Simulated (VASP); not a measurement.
Input of a VASP 6.6.1 run:

INCAR

```
SYSTEM = NaW16
PREC = Accurate ; ENCUT = 520
EDIFF = 1E-7 ; ISMEAR = 0
SIGMA = 0.15 ; LREAL = Auto
LASPH = .TRUE. ; NELM = 60
ALGO = Normal ; ISIF = 2
LWAVE = .FALSE. ; LCHARG = .FALSE.
GGA = PE ; IVDW = 12
NBANDS = 130
```

KPOINTS

```
regular mesh
0
G
  3 3 3
  0 0 0
```

Contents of POSCAR:

```
NaW16
1.0
    6.3200000000      0.0000000000      0.0000000000
    0.0000000000      6.3200000000      0.0000000000
    0.0000000000      0.0000000000      6.3200000000
W Na
16 1
Direct
    0.0055838608     -0.0092738924      0.0004303797
    0.4836814873     -0.0139180380     -0.0029650316
   -0.0020830696      0.5023047468      0.0088283228
   -0.0024811709      0.0035655063      0.5047577532
    0.2423004747      0.2505474684      0.2535821203
    0.4929447785      0.5041868671      0.0075924051
    0.5017428797      0.0084704114      0.5029575949
    0.7269678797      0.2018837025      0.1877213608
    0.0616765823      0.5517118671      0.5226898734
    0.2510457278      0.7615873418      0.2459824367
    0.2433036392      0.2489392405      0.7575849684
    0.4659199367      0.5166615506      0.5114740506
    0.7465708861      0.7482835443      0.2542148734
    0.7393272152      0.2356781646      0.7872563291
    0.2540185127      0.7655643987      0.7666591772
    0.7482015823      0.7441403481      0.7497441456
    0.7931563291      0.3733109177      0.4599281646
```

Potentials or basis: VASP PAW PBE potentials, release 64 (W_sv, Na_pv).

Run with:

```sh
$ cat potpaw_PBE.64/W_sv/POTCAR potpaw_PBE.64/Na_pv/POTCAR > POTCAR
$ mpirun -np 1 vasp_std > vasp.out
```

Problem. What does it give for the largest force?

Solution. 0.116 eV/Å.

Problem. Predict the dispersion energy per atom.

Solution. -0.715 eV.

Stress tensor (GPa, compression positive):
```
25.55  4.53  2.17
 4.53 23.86  4.42
 2.17  4.42 25.67
```

Caveat: atoms lie so close that the PAW spheres overlap strongly, which falsifies energies and pressures.

Cost: the PBE+D3(BJ) single point behind this (17 atoms in its input) took 16 min of wall time on one MPI rank of Intel Xeon Platinum 8375C (Ice Lake). The host was shared with other jobs.
